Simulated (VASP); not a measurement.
# Zr3AlN3: single point with PBE

The system is Zr3AlN3.

```xyz
7
Lattice="3.2609 0.0000 0.0000 0.0000 3.2559 0.0000 0.0000 0.0000 8.3887" Properties=species:S:1:pos:R:3 pbc="T T T"
Zr    0.0000    0.0000    0.0000
Zr    1.6304    1.6279    2.3118
Zr    1.6304    1.6279    6.0769
Al    0.0000    0.0000    4.1944
N     1.6304    1.6279    0.0000
N     0.0000    0.0000    2.2220
N     0.0000    0.0000    6.1668
```

The cell was generated, and may not be a known phase.

- Program: VASP 6.6.1
- Task: single point
- Functional: PBE
- Potentials or basis: VASP PAW PBE potentials, release 64 (Zr_sv, Al, N)
- Cutoff: 600 eV
- k mesh: 4 × 4 × 2
- Occupations: gaussian, width 0.15 eV
- Spin: no spin polarisation
- Dipole correction: no
- Further INCAR settings: ALGO = Normal; EDIFF = 1e-06; NBANDS = 36

* Pressure: 0.6 GPa
* Largest force: 0.032 eV/Å
* Band gap on the k mesh: zero (bands 27 and 28 overlap by 3.68 eV)

Forces in eV/Å, atoms in the order of the input:
```
Zr   0.000  0.000  0.000
Zr   0.000  0.000  0.032
Zr   0.000  0.000 -0.032
Al   0.000  0.000  0.000
N    0.000  0.000  0.000
N    0.000  0.000 -0.026
N    0.000  0.000  0.026
```

Stress tensor (GPa, compression positive):
```
0.62 0.00 0.00
0.00 0.91 0.00
0.00 0.00 0.14
```

Levels at points of the mesh, in eV from the Fermi level:
```
           k point  band 24  band 25  band 26  band 27  band 28  band 29  band 30  band 31
(0.00, 0.00, 0.00)    -3.25    -3.06    -3.05    -2.23    -1.27     0.45     0.47     0.98
(0.50, 0.00, 0.00)    -5.30    -3.08    -1.29     1.69     1.74     1.85     1.93     2.35
(0.00, 0.50, 0.00)    -5.29    -3.07    -1.28     1.68     1.74     1.83     1.92     2.34
(0.50, 0.50, 0.00)    -4.31    -2.09    -2.08    -1.99    -1.99    -0.38     2.42     2.80
(0.00, 0.00, 0.50)    -2.97    -2.96    -2.50    -1.87    -1.06    -0.21    -0.19     1.68
(0.50, 0.00, 0.50)    -5.35    -3.07    -0.43     1.33     1.93     2.20     2.27     2.45
(0.00, 0.50, 0.50)    -5.35    -3.07    -0.42     1.32     1.92     2.19     2.26     2.44
(0.50, 0.50, 0.50)    -3.81    -3.71    -3.71     0.02     0.03     0.50     1.10     1.10
```

Wall time 90 s on 1 thread of Intel(R) Xeon(R) Processor (Emerald Rapids), on a shared host, peak memory 0.25 GiB.

Caveat: the k points lie up to 0.48 Å⁻¹ apart, too coarse for converged energies and pressures of a metal.
